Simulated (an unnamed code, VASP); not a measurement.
**ZnS in VASP and in the unnamed code**

The input INCAR:

```
ALGO = Normal
EDIFF = 1E-7
EDIFFG = -0.01
ENCUT = 600
GGA = PE
IBRION = 2
ISIF = 3
ISMEAR = 0
LASPH = True
LCHARG = False
LREAL = Auto
LUSENCCL = False
LWAVE = False
NELM = 80
NSW = 100
PREC = Accurate
SIGMA = 0.02
```

KPOINTS

```
k-points
0
Gamma
  6 6 2
```

POSCAR

```
ZnS
1.0
    4.3575587351      0.0000000000      0.0000000000
    0.0000000000      4.3575587351      0.0000000000
    0.0000000000      0.0000000000     17.0170170018
Zn S
8 8
Direct
    0.1579685742      0.4896904960      0.3165266357
    0.5103095040      0.8420314258      0.1834733643
    0.6579685742      0.0103095040      0.4334733643
    0.9896904960      0.3420314258      0.0665266357
    0.3420314258      0.9896904960      0.9334733643
    0.0103095040      0.6579685742      0.5665266357
    0.8420314258      0.5103095040      0.8165266357
    0.4896904960      0.1579685742      0.6834733643
    0.9048647018      0.4949628924      0.4360537182
    0.5050371076      0.0951352982      0.0639462818
    0.4048647018      0.0050371076      0.3139462818
    0.9949628924      0.5951352982      0.1860537182
    0.5951352982      0.9949628924      0.8139462818
    0.0050371076      0.4048647018      0.6860537182
    0.0951352982      0.5050371076      0.9360537182
    0.4949628924      0.9048647018      0.5639462818
```

Input for the unnamed code:

```yaml
crystal:
  lattice:
    - [4.3575587351, 0.0, 0.0]
    - [0.0, 4.3575587351, 0.0]
    - [0.0, 0.0, 17.0170170018]
  atoms:
    - { symbol: Zn, position: [0.1579685742, 0.489690496, 0.3165266357] }
    - { symbol: Zn, position: [0.510309504, 0.8420314258, 0.1834733643] }
    - { symbol: Zn, position: [0.6579685742, 0.010309504, 0.4334733643] }
    - { symbol: Zn, position: [0.989690496, 0.3420314258, 0.0665266357] }
    - { symbol: Zn, position: [0.3420314258, 0.989690496, 0.9334733643] }
    - { symbol: Zn, position: [0.010309504, 0.6579685742, 0.5665266357] }
    - { symbol: Zn, position: [0.8420314258, 0.510309504, 0.8165266357] }
    - { symbol: Zn, position: [0.489690496, 0.1579685742, 0.6834733643] }
    - { symbol: S, position: [0.9048647018, 0.4949628924, 0.4360537182] }
    - { symbol: S, position: [0.5050371076, 0.0951352982, 0.0639462818] }
    - { symbol: S, position: [0.4048647018, 0.0050371076, 0.3139462818] }
    - { symbol: S, position: [0.9949628924, 0.5951352982, 0.1860537182] }
    - { symbol: S, position: [0.5951352982, 0.9949628924, 0.8139462818] }
    - { symbol: S, position: [0.0050371076, 0.4048647018, 0.6860537182] }
    - { symbol: S, position: [0.0951352982, 0.5050371076, 0.9360537182] }
    - { symbol: S, position: [0.4949628924, 0.9048647018, 0.5639462818] }
basis:
  ecutwfc: 420
kpoints:
  mp_grid: { grid: [6, 6, 2] }
hamiltonian:
  xc: pbe
scf:
  occupations: { method: gaussian, width: 0.02 }
output:
  forces: true
  stress: true
  eigenvalues: true
relax:
  adjacent_minimum: "off"
  f_tol: 0.01
  max_steps: 80
  cell: { stress_tol: 0.05 }
```

Alike in both runs: task relaxation of cell and atoms; functional PBE; k mesh 6 × 6 × 2; occupations gaussian, width 0.02 eV; no spin polarisation.

|  | VASP | unnamed code |
| --- | --- | --- |
| version | VASP 6.6.1 | unnamed code |
| potentials or method | VASP PAW PBE potentials, release 64 (Zn, S) | scalar-relativistic, plane waves, PAW |
| plane-wave cutoff (eV) | 600 | 420 |
| valence electrons in the cell | 144 | 144 |

|  | VASP | unnamed code | unnamed code less VASP |
| --- | --- | --- | --- |
| gap on the k mesh at the Fermi level, each at its own relaxed structure (eV) | 1.51 | 1.51 | +0.004 |
| relaxed volume (Å³/atom) | 20.27 | 20.26 | -0.011 |
| relaxed length of the cell vector where the two differ most in proportion (Å) | 17.039 | 16.979 | -0.0601 |

How long it took:

- unnamed code: 5.6 min of wall time on 1 thread of an Intel Xeon at 2.7 GHz, started by `dft run input.yaml --threads 1 --pin off --max-ram 2560MiB --backend cpu --events-out ev --progress --plain --runs-dir out`.

Each run was timed once on a shared host, so it is rough. The unnamed code's time covers its whole relaxation, of 6 steps. The unnamed code was a development build. These times show the scale of the cost.
